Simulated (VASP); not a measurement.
B:

```
B
1.0
     4.02924    0.00000    0.00000
     0.00000    4.02924    0.00000
     0.00000    0.00000    4.08259
B
8
Direct
  0.74167 0.24746 0.00000
  0.25833 0.75254 0.00000
  0.75254 0.74167 0.50000
  0.24746 0.25833 0.50000
  0.74167 0.75254 0.00000
  0.25833 0.24746 0.00000
  0.75254 0.25833 0.50000
  0.24746 0.74167 0.50000
```

The cell was generated, and may not be a known phase.

```yaml
Program: VASP 6.6.1
Task: relaxation of cell and atoms
Functional: PBE
Potentials_or_basis: VASP PAW PBE potentials, release 64 (B)
Cutoff: 500 eV
k_mesh: 4 × 4 × 4
Occupations: gaussian, width 0.1 eV
Spin: no spin polarisation
```

At the start: pressure -32.6 GPa; volume 8.29 Å³/atom.

Q: Where does the relaxation end?

A: Over 7 steps the energy falls by 191.2 meV/atom and the volume is 6.74 Å³/atom (-18.7 %); space group Pm-3m (No. 221, to 0.1 Å) before and after.

The path:
| step | energy change (eV) | largest force (eV/Å) | pressure (GPa) | volume (Å³) |
| --- | --- | --- | --- | --- |
| 1 | 0.0000 | 0.1314 | -32.61 | 66.28 |
| 2 | -1.3956 | 0.3566 | 12.72 | 51.38 |
| 3 | -1.4917 | 0.3331 | 0.54 | 53.89 |
| 4 | -1.4914 | 0.3305 | -0.45 | 54.12 |
| 5 | -1.5209 | 0.1467 | -0.42 | 54.04 |
| 6 | -1.5267 | 0.0284 | -0.27 | 53.99 |
| 7 | -1.5296 | 0.0141 | 0.21 | 53.88 |

Final structure:
```yaml
crystal:
  lattice:
    - [3.77713, 0.00000, 0.00000]
    - [0.00000, 3.77713, 0.00000]
    - [0.00000, 0.00000, 3.77672]
  atoms:
    - { symbol: B, position: [0.74996, 0.25032, 0.00000] }
    - { symbol: B, position: [0.25004, 0.74968, 0.00000] }
    - { symbol: B, position: [0.74968, 0.74996, 0.50000] }
    - { symbol: B, position: [0.25032, 0.25004, 0.50000] }
    - { symbol: B, position: [0.74996, 0.74968, 0.00000] }
    - { symbol: B, position: [0.25004, 0.25032, 0.00000] }
    - { symbol: B, position: [0.74968, 0.25004, 0.50000] }
    - { symbol: B, position: [0.25032, 0.74996, 0.50000] }
```

Caveat: the k points lie up to 0.42 Å⁻¹ apart in the final cell, too coarse for converged energies and pressures of a metal; the volume moved by over 15 % at a fixed basis, so the end points are rough.

Cost: the PBE cell relaxation behind this (8 atoms in its input) took 82 s of wall time on one MPI rank of Intel Xeon 8481C. Command: `mpirun -np 1 vasp_std > vasp.out`. The host was shared, so the time is rough.
